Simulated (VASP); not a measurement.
Input of a VASP 6.6.1 run:

Contents of INCAR:

```
PREC = Accurate ; ENCUT = 520
EDIFF = 1E-6 ; ISMEAR = 0
SIGMA = 0.01 ; LREAL = F
LASPH = T ; NELM = 120
ALGO = Normal ; ISIF = 2
LWAVE = F ; LCHARG = F
LDIPOL = T ; IDIPOL = 3
DIPOL = 0.5 0.5 0.312 ; GGA = PE
NBANDS = 20 ; GGA_COMPAT = F
NELMDL = -8
```

Contents of KPOINTS:

```
Automatic mesh
0
Gamma
  6 6 1
```

File POSCAR:

```
SnO2
1.0
    3.0620983143      0.0000000000      0.0000000000
   -1.5310491572      2.6518549290      0.0000000000
    0.0000000000      0.0000000000     28.8864204808
Sn O
1 2
Direct
    0.3333333333      0.6666666667      0.3115650832
    0.6666666667      0.3333333333      0.3533667837
    0.6666666667      0.3333333333      0.2697633827
```

Potentials or basis: VASP PAW PBE potentials, release 64 (Sn_d, O).

Launch:

```sh
$ cat potpaw_PBE.64/Sn_d/POTCAR potpaw_PBE.64/O/POTCAR > POTCAR
$ mpirun -np 1 vasp_std > vasp.out
```

Problem. Predict the largest force.

Solution. 0.722 eV/Å.

Problem. What does it give for the band gap on the k mesh?

Solution. 0.64 eV (least direct gap 1.35 eV).

Forces in eV/Å, atoms in the order of the input:
```
Sn   0.000  0.000  0.000
O    0.000  0.000  0.722
O    0.000  0.000 -0.722
```

Caveat: semilocal functionals underestimate gaps, and a narrow one can read as zero; spin-orbit coupling is left out, which moves the levels of the heavy elements.

The PBE single point behind this (3 atoms in its input) needed 36 s of wall time on one MPI rank of Intel Xeon Platinum 8375C (Ice Lake). The host was shared with other jobs, which can slow a run.
